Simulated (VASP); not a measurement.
Input of a VASP 6.6.1 run:

File INCAR:

```
SYSTEM = ZrB2Pd
ALGO     = Normal         ! electronic algorithm
EDIFF    = 1E-7           ! SCF threshold, eV
ENCUT    = 520            ! plane-wave cutoff, eV
GGA      = PS             ! functional
ISIF     = 2              ! what is computed and relaxed
ISMEAR   = 0              ! smearing method
LASPH    = .TRUE.         ! aspherical terms in the spheres
LCHARG   = .FALSE.        ! write CHGCAR
LREAL    = .FALSE.        ! projectors in reciprocal space
LWAVE    = .FALSE.        ! write WAVECAR
NBANDS   = 22             ! bands
NELM     = 100            ! most SCF steps
PREC     = Accurate       ! precision mode
SIGMA    = 0.1            ! smearing width, eV
```

File KPOINTS:

```
k-points
0
G
  6 6 6
  0 0 0
```

The input POSCAR:

```
ZrB2Pd
1.0
    3.0573901216      0.0000000000      0.0000000000
    0.0000000000      1.6406684572      4.3969668757
    0.0000000000     -1.6406684572      4.3969668757
Zr Pd B
1 1 2
Direct
    0.0000000000      0.1483710000      0.1483710000
    0.5000000000      0.8617740000      0.8617740000
    0.5000000000      0.5479740000      0.5479740000
    0.0000000000      0.4418800000      0.4418800000
```

Potentials or basis: VASP PAW PBE potentials, release 64 (Zr_sv, Pd, B).

The run is started by

```console
$ cat potpaw_PBE.64/Zr_sv/POTCAR potpaw_PBE.64/Pd/POTCAR potpaw_PBE.64/B/POTCAR > POTCAR
$ mpirun -np 1 vasp_std > vasp.out
```

Q: What does it give for the largest force?

A: 0.608 eV/Å.

Q: Estimate the band gap on the k mesh.

A: Zero (band 14 reaches 11.14 eV, above the bottom of band 15 at 10.04 eV).

Q: What does it give for the pressure?

A: 11.6 GPa.

Stress tensor (GPa, compression positive):
```
13.21  0.00  0.00
 0.00 20.57  0.00
 0.00  0.00  1.15
```

Caveat: the cell differs from its parent crystal (Nb replaced by Pd, lengths x 0.970, strained); the PAW data sets were made with another functional, which shifts forces and pressure a little.

The PBEsol single point behind this (4 atoms in its input) took 32 s of wall time on one MPI rank of Intel Xeon Platinum 8488C (Sapphire Rapids). The host was shared with other jobs, which can slow a run.
